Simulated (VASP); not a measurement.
A run of VASP 6.6.1 is set up as follows.

INCAR

```
  ALGO = Normal
  EDIFF = 1E-6
  ENCUT = 500
  GGA = PE
  GGA_COMPAT = F
  ISIF = 2
  ISMEAR = 0
  LASPH = T
  LCHARG = F
  LREAL = F
  LWAVE = F
  NBANDS = 20
  NELM = 120
  PREC = Accurate
  SIGMA = 0.02
```

KPOINTS

```
k-points
0
Gamma
  6 6 4
```

The input POSCAR:

```
SnSe2
1.0
    3.8110000000      0.0000000000      0.0000000000
   -1.9055000000      3.3004230000      0.0000000000
    0.0000000000      0.0000000000      6.0337333333
Sn Se
1 2
Direct
    0.0000000000      0.0000000000      0.0000000000
    0.3333333333      0.6666666667      0.2490000000
    0.6666666667      0.3333333333      0.7510000000
```

Potentials or basis: VASP PAW PBE potentials, release 64 (Sn_d, Se).

Run with:

```sh
$ cat potpaw_PBE.64/Sn_d/POTCAR potpaw_PBE.64/Se/POTCAR > POTCAR
$ mpirun -np 1 vasp_std > vasp.out
```

Task: Estimate the band gap on the k mesh.

Result: 0.72 eV (least direct gap 0.97 eV).

Task: What does it give for the largest force?

Result: 1.052 eV/Å.

Stress tensor (GPa, compression positive):
```
6.31 0.00 0.00
0.00 6.31 0.00
0.00 0.00 8.50
```

Caveat: the cell stands under pressure; semilocal functionals underestimate gaps, and a narrow one can read as zero; spin-orbit coupling is left out, which moves the levels of the heavy elements; this functional lacks dispersion, which binds layers or chains, so the pressure and a relaxed spacing across them are unreliable; forces of over 1 eV/Å act on the atoms, so gaps and moduli don't describe the material at rest. A k mesh can miss the band edges.

Timing: the PBE single point behind this (3 atoms in its input) needed 30 s of wall time on one MPI rank of Intel Xeon 8481C. The host was shared, so the time is rough.
